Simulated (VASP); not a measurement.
# YbNi3B (Pm-3m) in VASP: single point with r2SCAN

Aim: the single point of YbNi3B with r2SCAN.

Program: VASP 6.6.1. These are calculated values, not measurements. Logs are shortened: lines on timing, memory, paths and dates and some standing lists are left out, and cuts for length are marked.

### Step 1. The cell of the first run

Symmetry: Pm-3m, No. 221, cubic system. Conventional cell: a = 3.921 Å, b = 3.921 Å, c = 3.921 Å, α = 90.00°, β = 90.00°, γ = 90.00°. Ni (site symmetry 4/mmm) has 2 B at 1.96 Å within 2.6 Å. Within 3.7 Å of Yb (site symmetry m-3m) lie 12 Ni at 2.77 Å and 8 B at 3.40 Å. Within 2.6 Å of B (site symmetry m-3m) lie 6 Ni at 1.96 Å.

### Step 2. Single point, r2SCAN

POSCAR

```
YbNi3B
1.0
    3.9215000000      0.0000000000      0.0000000000
    0.0000000000      3.9215000000      0.0000000000
    0.0000000000      0.0000000000      3.9215000000
Ni Yb B
3 1 1
Direct
    0.0000000000      0.5000000000      0.5000000000
    0.5000000000      0.0000000000      0.5000000000
    0.5000000000      0.5000000000      0.0000000000
    0.0000000000      0.0000000000      0.0000000000
    0.5000000000      0.5000000000      0.5000000000
```

INCAR.step1

```
PREC = Accurate ; ENCUT = 800
ISMEAR = -1 ; SIGMA = 0.1
LREAL = False ; LASPH = True
NELM = 200 ; NBANDS = 36
GGA = PE ; ALGO = Normal
EDIFF = 1E-5 ; LWAVE = True
LCHARG = False ; GGA_COMPAT = False
LMAXMIX = 6
```

INCAR.step2

```
PREC = Accurate ; ENCUT = 800
EDIFF = 1E-6 ; ISMEAR = -1
SIGMA = 0.1 ; LREAL = False
LASPH = True ; NELM = 200
ALGO = Normal ; ISIF = 2
LWAVE = False ; LCHARG = False
METAGGA = R2SCAN ; LMIXTAU = True
NBANDS = 36 ; ISTART = 1
GGA_COMPAT = False ; LMAXMIX = 6
```

KPOINTS

```
regular mesh
0
Gamma
  6 6 6
```

Potentials or basis: VASP PAW PBE potentials, release 64 (Ni, Yb, B).

Launch:

```console
$ cat potpaw_PBE.64/Ni/POTCAR potpaw_PBE.64/Yb/POTCAR potpaw_PBE.64/B/POTCAR > POTCAR
$ cp INCAR.step1 INCAR
$ mpirun -np 1 vasp_std > vasp.out
$ cp INCAR.step2 INCAR
$ mpirun -np 1 vasp_std > vasp.out
```

OUTCAR:

```text
PREC = Accurate
   ENCUT = 800
   EDIFF = 1E-6
   ISMEAR = -1
   LREAL = False
   LASPH = True
   NELM = 200
   ISIF = 2
   METAGGA = R2SCAN
   ISTART = 1

 ion  position               nearest neighbor table
   1  0.000  0.500  0.500-   5 1.96   5 1.96   4 2.77   2 2.77   3 2.77   4 2.77   2 2.77   4 2.77
                             4 2.77   2 2.77   3 2.77   3 2.77   3 2.77   2 2.77
   2  0.500  0.000  0.500-   5 1.96   5 1.96   4 2.77   1 2.77   3 2.77   4 2.77   1 2.77   3 2.77
                             3 2.77   3 2.77   1 2.77   4 2.77   4 2.77   1 2.77
   3  0.500  0.500  0.000-   5 1.96   5 1.96   4 2.77   1 2.77   1 2.77   2 2.77   2 2.77   2 2.77
                             4 2.77   2 2.77   1 2.77   4 2.77   1 2.77   4 2.77
   4  0.000  0.000  0.000-   1 2.77   2 2.77   3 2.77   1 2.77   2 2.77   1 2.77   3 2.77   1 2.77
                             2 2.77   3 2.77   2 2.77   3 2.77
   5  0.500  0.500  0.500-   1 1.96   2 1.96   3 1.96   3 1.96   2 1.96   1 1.96

  LATTYP: Found a simple cubic cell.
 ALAT       =     3.9215000000

  Lattice vectors:

 A1 = (   3.9215000000,   0.0000000000,   0.0000000000)
 A2 = (   0.0000000000,   3.9215000000,   0.0000000000)
 A3 = (   0.0000000000,   0.0000000000,   3.9215000000)

Analysis of symmetry for initial positions (statically):
=====================================================================
 Subroutine PRICEL returns:
 Original cell was already a primitive cell.

 Routine SETGRP: Setting up the symmetry group for a
 simple cubic supercell.

 Subroutine GETGRP returns: Found 48 space group operations
 (whereof 48 operations were pure point group operations)
 out of a pool of 48 trial point group operations.

The static configuration has the point symmetry O_h .

Analysis of symmetry for dynamics (positions and initial velocities):
=====================================================================
 Subroutine PRICEL returns:
 Original cell was already a primitive cell.

 Routine SETGRP: Setting up the symmetry group for a
 simple cubic supercell.

 Subroutine GETGRP returns: Found 48 space group operations
 (whereof 48 operations were pure point group operations)
 out of a pool of 48 trial point group operations.

The dynamic configuration has the point symmetry O_h .

 Subroutine INISYM returns: Found 48 space group operations
 (whereof 48 operations are pure point group operations),
 and found     1 'primitive' translations

----------------------------------------------------------------------------------------

                                     Primitive cell

  volume of cell :      60.3055

  direct lattice vectors                    reciprocal lattice vectors
     3.921500000  0.000000000  0.000000000     0.255004463  0.000000000  0.000000000
     0.000000000  3.921500000  0.000000000     0.000000000  0.255004463  0.000000000
     0.000000000  0.000000000  3.921500000     0.000000000  0.000000000  0.255004463

  length of vectors
     3.921500000  3.921500000  3.921500000     0.255004463  0.255004463  0.255004463

  position of ions in fractional coordinates (direct lattice)
     0.000000000  0.500000000  0.500000000
     0.500000000  0.000000000  0.500000000
     0.500000000  0.500000000  0.000000000
     0.000000000  0.000000000  0.000000000
     0.500000000  0.500000000  0.500000000

  ion indices of the primitive-cell ions
   primitive index   ion index
                 1           1
                 2           2
                 3           3
                 4           4
                 5           5

----------------------------------------------------------------------------------------

 KPOINTS: regular mesh

Automatic generation of k-mesh.
 Grid dimensions read from file:
 generate k-points for:    6    6    6

 Generating k-lattice:

  Cartesian coordinates                     Fractional coordinates (reciprocal lattice)
     0.042500744  0.000000000  0.000000000     0.166666667  0.000000000  0.000000000
     0.000000000  0.042500744  0.000000000     0.000000000  0.166666667  0.000000000
     0.000000000  0.000000000  0.042500744     0.000000000  0.000000000  0.166666667

  Length of vectors
     0.042500744  0.042500744  0.042500744

  Shift w.r.t. Gamma in fractional coordinates (k-lattice)
     0.000000000  0.000000000  0.000000000

 Subroutine IBZKPT returns following result:
 ===========================================

 Found     20 irreducible k-points:

 Following reciprocal coordinates:
            Coordinates               Weight
  0.000000  0.000000  0.000000      1.000000
  0.166667  0.000000  0.000000      6.000000
  0.333333  0.000000  0.000000      6.000000
  0.500000  0.000000  0.000000      3.000000
  0.166667  0.166667  0.000000     12.000000
  0.333333  0.166667  0.000000     24.000000
[... 12 lines left out ...]
  0.500000  0.500000  0.333333      6.000000
  0.500000  0.500000  0.500000      1.000000
   k-points           NKPTS =     20   k-points in BZ     NKDIM =     20   number of bands    NBANDS=     36
   number of dos      NEDOS =    301   number of ions     NIONS =      5
   total plane-waves  NPLWV =  46656
   dimension x,y,z NGX =    36 NGY =   36 NGZ =   36
   dimension x,y,z NGXF=    72 NGYF=   72 NGZF=   72
   ions per type =               3   1   1
   NGX,Y,Z   is equivalent  to a cutoff of  15.26, 15.26, 15.26 a.u.
   NGXF,Y,Z  is equivalent  to a cutoff of  30.52, 30.52, 30.52 a.u.
 SYSTEM =  unknown system
   PREC   = accura    normal or accurate (medium, high low for compatibility)
   ISTART =      1    job   : 0-new  1-cont  2-samecut
   ICHARG =      0    charge: 1-file 2-atom 10-const
   ISPIN  =      1    spin polarized calculation?
   LNONCOLLINEAR =      F non collinear calculations
   LSORBIT =      F    spin-orbit coupling
   LASPH  =      T    aspherical Exc in radial PAW
   ENCUT  =  800.0 eV  58.80 Ry    7.67 a.u.   9.04  9.04  9.04*2*pi/ulx,y,z
   NELM   =    200;   NELMIN=  2; NELMDL=  0     # of ELM steps
   EDIFF  = 0.1E-05   stopping-criterion for ELM
   LREAL  =      F    real-space projection
   EDIFFG = 0.1E-04   stopping-criterion for IOM
   NSW    =      0    number of steps for IOM
   IBRION =     -1    ionic relax: 0-MD 1-quasi-New 2-CG
   NFREE  =      0    steps in history (QN), initial steepest desc. (CG)
   ISIF   =      2    stress and relaxation
   ISYM   =      2    0-nonsym 1-usesym 2-fastsym
   POTIM  = 0.5000    time-step for ionic-motion
   TEBEG  =    0.0;   TEEND  =   0.0 temperature during run
   PSTRESS=    0.0 pullay stress
   NELECT =      57.0000    total number of electrons
   NUPDOWN=      -1.0000    fix difference up-down
   EMIN   =  10.00;   EMAX   =-10.00  energy-range for DOS
   EFERMI =   0.00;   METHOD = LEGACY
   ISMEAR =    -1;   SIGMA  =   0.10  broadening in eV -4-tet -1-fermi 0-gaus
   EFERMI_NEDOS =   21; number of points for ismear=-14 and -15
   IALGO  =     38    algorithm
   IMIX   =      4    mixing-type and parameters
     AMIX     =   0.40;   BMIX     =  1.00
     AMIX_MAG =   1.60;   BMIX_MAG =  1.00
  volume/ion in A,a.u.               =      12.06        81.39
  Fermi-wavevector in a.u.,A,eV,Ry     =   1.606624  3.036079 35.119908  2.581240
  Thomas-Fermi vector in A             =   2.702782
   LORBIT       =      0    0 simple, 1 ext, 2 COOP (PROOUT), +10 PAW based schemes
   METAGGA = R2SCAN    functional components
   LHFCALC =     F    Hartree Fock is set to
   AEXX    =    0.0000 exact exchange contribution
   IVDW    =     0    specifies the selected vdW correction
   LEPSILON=     F    determine dielectric tensor
   LRPA    =     F    only Hartree local field effects (RPA)
 non-spin polarized calculation
  energy-cutoff  :      800.00
  volume of cell :       60.31
 maximum number of plane-waves:      3136
   NGX = 19   NGY = 19   NGZ = 19

 number of electron      57.0000004 magnetization

 Free energy of the ion-electron system (eV)
  ---------------------------------------------------
  ext. energy  EPLUGINS =         0.00000000
  ---------------------------------------------------
  free energy    TOTEN  =       -80.27364037 eV

  energy without entropy =      -80.00182318  energy(sigma->0) =      -80.13773178

 E-fermi :   7.0319     XC(G=0): -13.7148

 val. band max:        7.0246124988   @ k =   0.5000   0.5000   0.3333
 cond. band min:       7.0606349852   @ k =   0.5000   0.5000   0.3333
 fundamental gap:      0.0360224864
 Fermi energy:         7.0319353285

 k-point     1 :       0.0000    0.0000    0.0000
  band No.  band energies     occupation
      1     -45.8180      2.00000
      2     -17.4734      2.00000
      3     -17.4734      2.00000
      4     -17.4734      2.00000
      5      -4.1035      2.00000
      6       1.8463      2.00000
[... 28 lines left out ...]
     35      13.5850      0.00000
     36      13.5850      0.00000

 k-point     2 :       0.1667    0.0000    0.0000
  band No.  band energies     occupation
      1     -45.8172      2.00000
      2     -17.5116      2.00000
      3     -17.4726      2.00000
      4     -17.4726      2.00000
      5      -3.8547      2.00000
      6       1.8996      2.00000
[... 28 lines left out ...]
     35      12.9240      0.00000
     36      13.5553      0.00000

 k-point     3 :       0.3333    0.0000    0.0000
  band No.  band energies     occupation
      1     -45.8155      2.00000
      2     -17.5869      2.00000
      3     -17.4711      2.00000
      4     -17.4711      2.00000
      5      -3.2285      2.00000
      6       1.2535      2.00000
[... 28 lines left out ...]
     35      13.4776      0.00000
     36      13.4950      0.00000

 k-point     4 :       0.5000    0.0000    0.0000
  band No.  band energies     occupation
      1     -45.8146      2.00000
      2     -17.6239      2.00000
      3     -17.4703      2.00000
      4     -17.4703      2.00000
      5      -2.7853      2.00000
      6       0.5607      2.00000
[... 28 lines left out ...]
     35      12.9897      0.00000
     36      13.1807      0.00000

 k-point     5 :       0.1667    0.1667    0.0000
  band No.  band energies     occupation
      1     -45.8164      2.00000
      2     -17.5139      2.00000
      3     -17.5047      2.00000
      4     -17.4718      2.00000
      5      -3.6200      2.00000
      6       2.0140      2.00000
[... 499 lines left out ...]
 k-point    18 :       0.5000    0.3333    0.3333
  band No.  band energies     occupation
      1     -45.8106      2.00000
      2     -17.5841      2.00000
      3     -17.5545      2.00000
      4     -17.5462      2.00000
      5      -1.4996      2.00000
      6       0.8229      2.00000
[... 28 lines left out ...]
     35      14.1169      0.00000
     36      14.5266      0.00000

 k-point    19 :       0.5000    0.5000    0.3333
  band No.  band energies     occupation
      1     -45.8100      2.00000
      2     -17.5776      2.00000
      3     -17.5776      2.00000
      4     -17.5452      2.00000
      5      -1.1001      2.00000
      6       0.7461      2.00000
[... 28 lines left out ...]
     35      14.2589      0.00000
     36      14.3180      0.00000

 k-point    20 :       0.5000    0.5000    0.5000
  band No.  band energies     occupation
      1     -45.8094      2.00000
      2     -17.5710      2.00000
      3     -17.5710      2.00000
      4     -17.5710      2.00000
      5      -0.5045      2.00000
      6       0.6195      2.00000
[... 28 lines left out ...]
     35      14.3405      0.00000
     36      14.9253      0.00000

------------------------ aborting loop because EDIFF is reached ----------------------------------------

  FORCE on cell =-STRESS in cart. coord.  units (eV):
  Direction    XX          YY          ZZ          XY          YZ          ZX
  --------------------------------------------------------------------------------------
  -------------------------------------------------------------------------------------
  Total        1.9590840      1.9590840      1.9590840      0.0000000     -0.0000000      0.0000000
  in kB       52.0483519     52.0483519     52.0483519      0.0000000     -0.0000000      0.0000000
  external PRESSURE =      52.0483519 kB  Pullay stress =       0.0000000 kB

 VOLUME and BASIS-vectors are now :
 -----------------------------------------------------------------------------
  energy-cutoff  :      800.00
  volume of cell :       60.31
      direct lattice vectors                 reciprocal lattice vectors
     3.921500000  0.000000000  0.000000000     0.255004463  0.000000000  0.000000000
     0.000000000  3.921500000  0.000000000     0.000000000  0.255004463  0.000000000
     0.000000000  0.000000000  3.921500000     0.000000000  0.000000000  0.255004463

 POSITION                                       TOTAL-FORCE (eV/Angst)
 -----------------------------------------------------------------------------------
      0.00000      1.96075      1.96075         0.000000      0.000000      0.000000
      1.96075      0.00000      1.96075         0.000000      0.000000      0.000000
      1.96075      1.96075      0.00000         0.000000      0.000000      0.000000
      0.00000      0.00000      0.00000         0.000000      0.000000      0.000000
      1.96075      1.96075      1.96075         0.000000      0.000000      0.000000
 -----------------------------------------------------------------------------------
    total drift:                                0.000000      0.000000      0.000000

  FREE ENERGIE OF THE ION-ELECTRON SYSTEM (eV)
  ---------------------------------------------------
  free  energy   TOTEN  =       -80.2736403720 eV

  energy  without entropy=      -80.0018231792  energy(sigma->0) =      -80.13773178
```

It took 8.8 min on 1 thread of Intel Xeon 8481C, shared host; peak memory 0.29 GiB.

Results:

```
Free energy            : -80.2736 eV
Pressure               : 5.2 GPa
Band gap on the k mesh : zero (an odd number of electrons rules out a gap without spin polarisation)
```

Levels at points of the mesh, in eV from the Fermi level:
```tsv
k point	band 27	band 28	band 29	band 30	band 31	band 32
(0.00, 0.00, 0.00)	-0.46	-0.32	-0.32	-0.32	2.44	2.44
(0.50, 0.00, 0.00)	-0.34	-0.34	0.43	0.43	2.40	5.04
(0.50, 0.50, 0.00)	-0.40	-0.23	-0.08	-0.08	2.39	3.14
(0.50, 0.50, 0.50)	-0.41	0.48	0.48	0.48	0.71	0.71
```

Caveat: the cell stands under pressure; the PAW data sets were made with another functional, which shifts forces and pressure a little; spin-orbit coupling is left out, which moves the levels of the heavy elements.

The gap in the log of VASP goes by the Fermi energy; the results here count the filled bands.